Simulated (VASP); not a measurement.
# ZrS2 in VASP: single point with PBE+D4

Aim: the single point of ZrS2 with PBE+D4.

Program: VASP 6.6.1. These are calculated values, not measurements. Logs are shortened: lines on timing, memory, paths and dates and some standing lists are left out, and cuts for length are marked.

### 1 The cell of the first run

The cell holds a slab with vacuum, 9 atoms: a = 6.285 Å, b = 6.285 Å, c = 21.100 Å, α = 90.00°, β = 90.00°, γ = 120.00°.

### 2 Single point, PBE+D4

INCAR reads:

```
SYSTEM = ZrS2
PREC = Accurate
ENCUT = 400
EDIFF = 1E-6
ISMEAR = 0
SIGMA = 0.04
LREAL = .False.
LASPH = .True.
NELM = 120
ALGO = Normal
ISIF = 2
LWAVE = .False.
LCHARG = .False.
LDIPOL = .True.
IDIPOL = 3
DIPOL = 0.5 0.5 0.423
GGA = PE
IVDW = 13
NBANDS = 46
GGA_COMPAT = .False.
NELMDL = -8
```

KPOINTS reads:

```
regular mesh
0
Gamma
  6 6 1
  0 0 0
```

POSCAR reads:

```
ZrS2
1.0
    0.0000000285      6.2852768400      0.0000000000
   -5.4432094275     -3.1426383953      0.0000000000
    0.0000000000      0.0000000000     21.1000000000
S Zr
6 3
Direct
    0.6666670000      0.6666670000      0.3534933965
    0.3340541168      1.0005216560      0.3534931957
    1.0002168333      0.3340838359      0.3534942336
    0.3330986026      0.3335314235      0.4926197852
    1.0006402357      0.6676508434      0.4926237507
    0.6671992352      1.0000954582      0.4926180317
    0.3336437830      0.6670889666      0.4230002410
    0.0003097329      0.0004248697      0.4228020115
    0.6669802033      0.3337567236      0.4227861342
```

Potentials or basis: VASP PAW PBE potentials, release 64 (S, Zr_sv).

Launch:

```sh
$ cat potpaw_PBE.64/S/POTCAR potpaw_PBE.64/Zr_sv/POTCAR > POTCAR
$ mpirun -np 1 vasp_std > vasp.out
```

OUTCAR:

```text
SYSTEM = ZrS2
   PREC = Accurate
   ENCUT = 400
   EDIFF = 1E-6
   ISMEAR = 0
   LREAL = .False.
   LASPH = .True.
   NELM = 120
   ISIF = 2
   GGA = PE
   IVDW = 13
   NELMDL = -8

 ion  position               nearest neighbor table
   1  0.667  0.667  0.353-   9 2.55   7 2.56   8 2.56
   2  0.334  0.001  0.353-   9 2.55   7 2.56   8 2.56
   3  0.000  0.334  0.353-   9 2.55   7 2.56   8 2.56
   4  0.333  0.334  0.493-   7 2.56   8 2.56   9 2.56
   5  0.001  0.668  0.493-   7 2.56   8 2.56   9 2.56
   6  0.667  0.000  0.493-   7 2.56   8 2.56   9 2.56
   7  0.334  0.667  0.423-   3 2.56   2 2.56   1 2.56   6 2.56   4 2.56   5 2.56   9 3.63   8 3.63
                             8 3.63   9 3.63   9 3.63   8 3.63
   8  0.000  0.000  0.423-   2 2.56   1 2.56   3 2.56   6 2.56   4 2.56   5 2.56   9 3.63   7 3.63
                             7 3.63   9 3.63   7 3.63   9 3.63
   9  0.667  0.334  0.423-   1 2.55   3 2.55   2 2.55   6 2.56   4 2.56   5 2.56   8 3.63   7 3.63
                             8 3.63   7 3.63   7 3.63   8 3.63

  LATTYP: Found a hexagonal cell.
 ALAT       =     6.2852768400
 C/A-ratio  =     3.3570518113

  Lattice vectors:

 A1 = (   0.0000000285,   6.2852768400,   0.0000000000)
 A2 = (  -5.4432094275,  -3.1426383953,   0.0000000000)
 A3 = (   0.0000000000,   0.0000000000,  21.1000000000)

Analysis of symmetry for initial positions (statically):
=====================================================================
 Subroutine PRICEL returns:
 Original cell was already a primitive cell.

 Routine SETGRP: Setting up the symmetry group for a
 hexagonal supercell.

 Subroutine GETGRP returns: Found  1 space group operations
 (whereof  1 operations were pure point group operations)
 out of a pool of 24 trial point group operations.

The static configuration has the point symmetry C_1 .

Analysis of symmetry for dynamics (positions and initial velocities):
=====================================================================
 Subroutine PRICEL returns:
 Original cell was already a primitive cell.

 Routine SETGRP: Setting up the symmetry group for a
 hexagonal supercell.

 Subroutine GETGRP returns: Found  1 space group operations
 (whereof  1 operations were pure point group operations)
 out of a pool of 24 trial point group operations.

The dynamic configuration has the point symmetry C_1 .

 Subroutine INISYM returns: Found  1 space group operations
 (whereof  1 operations are pure point group operations),
 and found     1 'primitive' translations

----------------------------------------------------------------------------------------

                                     Primitive cell

  volume of cell :     721.8748

  direct lattice vectors                    reciprocal lattice vectors
     0.000000029  6.285276840  0.000000000    -0.091857571  0.159101982  0.000000000
    -5.443209428 -3.142638395  0.000000000    -0.183715144  0.000000001  0.000000000
     0.000000000  0.000000000 21.100000000     0.000000000  0.000000000  0.047393365

  length of vectors
     6.285276840  6.285276840 21.100000000     0.183715144  0.183715144  0.047393365

  position of ions in fractional coordinates (direct lattice)
     0.666667000  0.666667000  0.353493396
     0.334054117  0.000521656  0.353493196
     0.000216833  0.334083836  0.353494234
     0.333098603  0.333531423  0.492619785
     0.000640236  0.667650843  0.492623751
     0.667199235  0.000095458  0.492618032
     0.333643783  0.667088967  0.423000241
     0.000309733  0.000424870  0.422802012
     0.666980203  0.333756724  0.422786134

  ion indices of the primitive-cell ions
   primitive index   ion index
                 1           1
                 2           2
                 3           3
                 4           4
                 5           5
                 6           6
                 7           7
                 8           8
                 9           9

----------------------------------------------------------------------------------------

 KPOINTS: regular mesh

Automatic generation of k-mesh.
 Grid dimensions read from file:
 generate k-points for:    6    6    1

 Generating k-lattice:

  Cartesian coordinates                     Fractional coordinates (reciprocal lattice)
    -0.015309595  0.026516997  0.000000000     0.166666667  0.000000000  0.000000000
    -0.030619191  0.000000000  0.000000000     0.000000000  0.166666667  0.000000000
     0.000000000  0.000000000  0.047393365     0.000000000  0.000000000  1.000000000

  Length of vectors
     0.030619191  0.030619191  0.047393365

  Shift w.r.t. Gamma in fractional coordinates (k-lattice)
     0.000000000  0.000000000  0.000000000

 Subroutine IBZKPT returns following result:
 ===========================================

 Found     20 irreducible k-points:

 Following reciprocal coordinates:
            Coordinates               Weight
  0.000000  0.000000  0.000000      1.000000
  0.166667 -0.000000  0.000000      2.000000
 -0.000000  0.166667  0.000000      2.000000
 -0.166667  0.166667  0.000000      2.000000
  0.333333 -0.000000  0.000000      2.000000
 -0.000000  0.333333  0.000000      2.000000
[... 12 lines left out ...]
  0.500000 -0.166667  0.000000      2.000000
  0.333333  0.333333  0.000000      2.000000
   k-points           NKPTS =     20   k-points in BZ     NKDIM =     20   number of bands    NBANDS=     46
   number of dos      NEDOS =    301   number of ions     NIONS =      9
   total plane-waves  NPLWV = 246960
   dimension x,y,z NGX =    42 NGY =   42 NGZ =  140
   dimension x,y,z NGXF=    84 NGYF=   84 NGZF=  280
   ions per type =               6   3
   NGX,Y,Z   is equivalent  to a cutoff of  11.11, 11.11, 11.03 a.u.
   NGXF,Y,Z  is equivalent  to a cutoff of  22.22, 22.22, 22.06 a.u.
 SYSTEM =  ZrS2
   PREC   = accura    normal or accurate (medium, high low for compatibility)
   ISTART =      0    job   : 0-new  1-cont  2-samecut
   ICHARG =      2    charge: 1-file 2-atom 10-const
   ISPIN  =      1    spin polarized calculation?
   LNONCOLLINEAR =      F non collinear calculations
   LSORBIT =      F    spin-orbit coupling
   LASPH  =      T    aspherical Exc in radial PAW
   ENCUT  =  400.0 eV  29.40 Ry    5.42 a.u.  10.25 10.25 34.41*2*pi/ulx,y,z
   NELM   =    120;   NELMIN=  2; NELMDL= -8     # of ELM steps
   EDIFF  = 0.1E-05   stopping-criterion for ELM
   LREAL  =      F    real-space projection
   EDIFFG = 0.1E-04   stopping-criterion for IOM
   NSW    =      0    number of steps for IOM
   IBRION =     -1    ionic relax: 0-MD 1-quasi-New 2-CG
   NFREE  =      0    steps in history (QN), initial steepest desc. (CG)
   ISIF   =      2    stress and relaxation
   ISYM   =      2    0-nonsym 1-usesym 2-fastsym
   POTIM  = 0.5000    time-step for ionic-motion
   TEBEG  =    0.0;   TEEND  =   0.0 temperature during run
   PSTRESS=    0.0 pullay stress
   NELECT =      72.0000    total number of electrons
   NUPDOWN=      -1.0000    fix difference up-down
   EMIN   =  10.00;   EMAX   =-10.00  energy-range for DOS
   EFERMI =   0.00;   METHOD = LEGACY
   ISMEAR =     0;   SIGMA  =   0.04  broadening in eV -4-tet -1-fermi 0-gaus
   EFERMI_NEDOS =   21; number of points for ismear=-14 and -15
   IALGO  =     38    algorithm
   IMIX   =      4    mixing-type and parameters
     AMIX     =   0.40;   BMIX     =  1.00
     AMIX_MAG =   1.60;   BMIX_MAG =  1.00
  volume/ion in A,a.u.               =      80.21       541.27
  Fermi-wavevector in a.u.,A,eV,Ry     =   0.759215  1.434709  7.842508  0.576408
  Thomas-Fermi vector in A             =   1.857960
   LORBIT       =      0    0 simple, 1 ext, 2 COOP (PROOUT), +10 PAW based schemes
   GGA     = PE    functional components
   LHFCALC =     F    Hartree Fock is set to
   AEXX    =    0.0000 exact exchange contribution
   IVDW    =    13    specifies the selected vdW correction
   LEPSILON=     F    determine dielectric tensor
   LRPA    =     F    only Hartree local field effects (RPA)
 non-spin polarized calculation
 Gauss-broadening in eV      SIGMA  =   0.04
  energy-cutoff  :      400.00
  volume of cell :      721.87
 maximum number of plane-waves:     13136
 NGX is ok and might be reduce to    42
   NGX = 21   NGY = 21   NGZ = 69

 dipolmoment           0.000000      0.000000     -0.000000 electrons x Angstroem

 number of electron      72.0000023 magnetization

 dipolmoment           0.000000      0.000000      0.004950 electrons x Angstroem

 Free energy of the ion-electron system (eV)
  ---------------------------------------------------
  ext. energy  EPLUGINS =         0.00000000
  ---------------------------------------------------
  free energy    TOTEN  =       -64.25139797 eV

  energy without entropy =      -64.25139797  energy(sigma->0) =      -64.25139797

 E-fermi :  -3.0129     XC(G=0):  -3.1487

 val. band max:       -3.2710567558   @ k =   0.0000   0.0000   0.0000
 cond. band min:      -2.2349467356   @ k =   0.5000  -0.0000   0.0000
 fundamental gap:      1.0361100202
 Fermi energy:        -3.0129148420

 k-point     1 :       0.0000    0.0000    0.0000
  band No.  band energies     occupation
      1     -52.1211      2.00000
      2     -52.0976      2.00000
      3     -52.0950      2.00000
      4     -30.2285      2.00000
      5     -30.2285      2.00000
      6     -30.2263      2.00000
[... 38 lines left out ...]
     45      -0.1076      0.00000
     46       1.9366      0.00000

 k-point     2 :       0.1667   -0.0000    0.0000
  band No.  band energies     occupation
      1     -52.1192      2.00000
      2     -52.0985      2.00000
      3     -52.0960      2.00000
      4     -30.2739      2.00000
      5     -30.2610      2.00000
      6     -30.1884      2.00000
[... 38 lines left out ...]
     45       0.2418      0.00000
     46       1.5262      0.00000

 k-point     3 :      -0.0000    0.1667    0.0000
  band No.  band energies     occupation
      1     -52.1192      2.00000
      2     -52.0985      2.00000
      3     -52.0960      2.00000
      4     -30.2739      2.00000
      5     -30.2610      2.00000
      6     -30.1884      2.00000
[... 38 lines left out ...]
     45       0.2418      0.00000
     46       1.5263      0.00000

 k-point     4 :      -0.1667    0.1667    0.0000
  band No.  band energies     occupation
      1     -52.1192      2.00000
      2     -52.0985      2.00000
      3     -52.0960      2.00000
      4     -30.2739      2.00000
      5     -30.2610      2.00000
      6     -30.1884      2.00000
[... 724 lines left out ...]
     45       0.4618      0.00000
     46       1.3655      0.00000

 k-point    19 :       0.5000   -0.1667    0.0000
  band No.  band energies     occupation
      1     -52.1102      2.00000
      2     -52.1038      2.00000
      3     -52.0998      2.00000
      4     -30.2966      2.00000
      5     -30.2456      2.00000
      6     -30.1788      2.00000
[... 38 lines left out ...]
     45       0.4617      0.00000
     46       1.3655      0.00000

 k-point    20 :       0.3333    0.3333    0.0000
  band No.  band energies     occupation
      1     -52.1069      2.00000
      2     -52.1044      2.00000
      3     -52.1025      2.00000
      4     -30.2483      2.00000
      5     -30.2476      2.00000
      6     -30.2466      2.00000
[... 38 lines left out ...]
     45       0.2165      0.00000
     46       1.9678      0.00000

------------------------ aborting loop because EDIFF is reached ----------------------------------------

 vacuum level on the upper side and lower side of the slab       (xc-potential included)        -0.116        -0.143

  DFT-D4 for vdW energy calculation

  Edisp (eV):   -1.82493

  FORCE on cell =-STRESS in cart. coord.  units (eV):
  Direction    XX          YY          ZZ          XY          YZ          ZX
  --------------------------------------------------------------------------------------
  -------------------------------------------------------------------------------------
  Total       1.38428     1.38425    -0.22355     0.00016     0.00016     0.00032
  in kB       3.07236     3.07229    -0.49616     0.00035     0.00036     0.00071
  external pressure =        1.88 kB  Pullay stress =        0.00 kB

 VOLUME and BASIS-vectors are now :
 -----------------------------------------------------------------------------
  energy-cutoff  :      400.00
  volume of cell :      721.87
      direct lattice vectors                 reciprocal lattice vectors
     0.000000029  6.285276840  0.000000000    -0.091857571  0.159101982  0.000000000
    -5.443209428 -3.142638395  0.000000000    -0.183715144  0.000000001  0.000000000
     0.000000000  0.000000000 21.100000000     0.000000000  0.000000000  0.047393365

 POSITION                                       TOTAL-FORCE (eV/Angst)
 -----------------------------------------------------------------------------------
     -3.62881      2.09509      7.45871        -0.012989      0.000505     -0.024169
     -0.00284      2.09798      7.45871         0.005546     -0.011191     -0.024109
     -1.81849     -1.04854      7.45873         0.007431      0.010594     -0.024372
     -1.81548      1.04545     10.39428        -0.001434      0.022893     -0.043292
     -3.63416     -2.09416     10.39436         0.020980     -0.010230     -0.043969
     -0.00052      4.19323     10.39424        -0.019375     -0.012631     -0.042974
     -3.63110      0.00062      8.92531        -0.000128     -0.000100      0.058139
     -0.00231      0.00061      8.92112         0.000156      0.000294      0.053220
     -1.81671      3.14328      8.92079        -0.000187     -0.000134      0.091527
 -----------------------------------------------------------------------------------
    total drift:                                0.000480     -0.000132      0.001125

  FREE ENERGIE OF THE ION-ELECTRON SYSTEM (eV)
  ---------------------------------------------------
  free  energy   TOTEN  =       -66.0763285193 eV

  energy  without entropy=      -66.0763285193  energy(sigma->0) =      -66.07632852

 vacuum level on the upper side and lower side of the slab         2.996         2.969
```

Run time: 26 min. Hardware: 1 thread of AMD EPYC 7R13, shared host; peak memory 0.7 GiB.

What came out:

```yaml
Free_energy: -66.0763 eV
Largest_force: 0.092 eV/Å
Band_gap_on_the_k_mesh: 1.04 eV
Dispersion_energy_per_atom: -0.203 eV
```

Forces in eV/Å, atoms in the order of the input:
```
S   -0.013  0.001 -0.024
S    0.006 -0.011 -0.024
S    0.007  0.011 -0.024
S   -0.001  0.023 -0.043
S    0.021 -0.010 -0.044
S   -0.019 -0.013 -0.043
Zr   0.000  0.000  0.058
Zr   0.000  0.000  0.053
Zr   0.000  0.000  0.092
```
